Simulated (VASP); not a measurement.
## TaC: relaxation of cell and atoms with LDA

The system is TaC.

```
Ta C
1.0
     0.00000    2.22700    2.22700
     2.22700    0.00000    2.22700
     2.22700    2.22700    0.00000
Ta C
1 1
Direct
  0.00000 0.00000 0.00000
  0.50000 0.50000 0.50000
```

| Quantity | Value |
| --- | --- |
| Program | VASP 6.6.1 |
| Task | relaxation of cell and atoms |
| Functional | LDA |
| Potentials or basis | VASP PAW LDA potentials, release 64 (Ta_pv, C) |
| Cutoff | 600 eV |
| k mesh | 8 × 8 × 8 |
| Occupations | gaussian, width 0.1 eV |
| Spin | no spin polarisation |
| Dipole correction | no |
| Further INCAR settings | ALGO = Normal; EDIFF = 1e-07; IBRION = 2; EDIFFG = -0.05; NSW = 100; ISIF = 3 |

- Relaxed volume: 10.81 Å³/atom
- Relaxed cell: a = 3.127 Å, b = 3.127 Å, c = 3.127 Å, α = 60.00°, β = 60.00°, γ = 60.00°
- Space group after relaxing (to 0.1 Å): Fm-3m (No. 225)
- Energy gained by relaxing: 5.9 meV/atom
- Ionic steps: 3
- Pressure after relaxing: -0.2 GPa
- Band gap on the k mesh: zero (an odd number of electrons rules out a gap without spin polarisation)

The path:
```csv
step,energy change (eV),largest force (eV/Å),pressure (GPa),volume (Å³)
1,0.0000,0.0000,-7.59,22.09
2,0.0629,0.0000,21.88,20.46
3,-0.0117,0.0000,-0.16,21.61
```

Final structure:
```
Ta C
1.0
     0.00000    2.21090    2.21090
     2.21090    0.00000    2.21090
     2.21090    2.21090    0.00000
Ta C
1 1
Direct
  0.00000 0.00000 0.00000
  0.50000 0.50000 0.50000
```

Levels at points of the mesh, in eV from the Fermi level:
```csv
k point,band 5,band 6,band 7,band 8,band 9,band 10,band 11
"(0.00, 0.00, 0.00)",-1.63,-1.63,-1.63,-0.65,-0.65,-0.65,0.43
"(0.50, 0.00, 0.00)",-9.05,-5.80,-5.80,2.55,2.55,3.58,5.39
"(0.50, 0.50, 0.00)",-4.91,-4.72,-1.90,-1.90,2.46,3.97,3.97
```

It took 72 s on 1 thread of Intel Xeon 8259CL, on a shared host, peak memory 0.12 GiB.

Caveat: spin-orbit coupling is left out, which moves the levels of the heavy elements; an odd number of electrons without spin polarisation forces a metal; a magnetic or distorted state may lie lower. Zero-point motion and thermal expansion aren't in these numbers.
